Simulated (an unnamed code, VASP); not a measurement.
# TiB2N3: VASP beside the unnamed code

```xyz
6
Lattice="2.4435 1.4108 3.3389 -2.4435 1.4108 3.3389 0.0000 -2.8215 3.3389" Properties=species:S:1:pos:R:3 pbc="T T T"
Ti    0.0000    0.0000    0.0000
B     0.0000    0.0000    7.9801
B     0.0000    0.0000    2.0367
N     1.2217    0.7054    1.6695
N    -1.2217    0.7054    1.6695
N     0.0000   -1.4108    1.6695
```

Change from the starting cell: species swapped into the Ce2AlFe3 type (R-3m, No. 166).

Alike in both runs: functional PBE; k mesh 12 × 12 × 12; occupations gaussian, width 0.1 eV; no spin polarisation.

The unnamed code relaxed the structure, and its values are those at the end. VASP's run is a single point on that final structure, the one shown.

|  | VASP | unnamed code |
| --- | --- | --- |
| version | VASP 6.6.1 | unnamed code |
| potentials or method | VASP PAW PBE potentials, release 64 (Ti_sv, B, N) | scalar-relativistic, plane waves, PAW |
| plane-wave cutoff (eV) | 520 | 420 |
| valence electrons in the cell | 33 | 33 |

```csv
,VASP,unnamed code,unnamed code less VASP
gap on the k mesh at the Fermi level (eV),none,none,-
pressure (GPa),0.2,0.0,-0.22
rms of the force components (eV/Å),0.006,0.001,-0.0051
```

A gap of «none» marks a metal or a gap that the smearing closes.

Time and hardware:

- unnamed code: 49 s of wall time on 1 thread of an Arm Neoverse V2, started by `dft run input.yaml --threads 1 --pin off --max-ram 2560MiB --backend cpu --events-out ev --progress --plain --runs-dir out`.

Each run was timed once on a shared host, so it is rough. The unnamed code's time covers its whole relaxation, of 3 steps. The unnamed code was a development build.
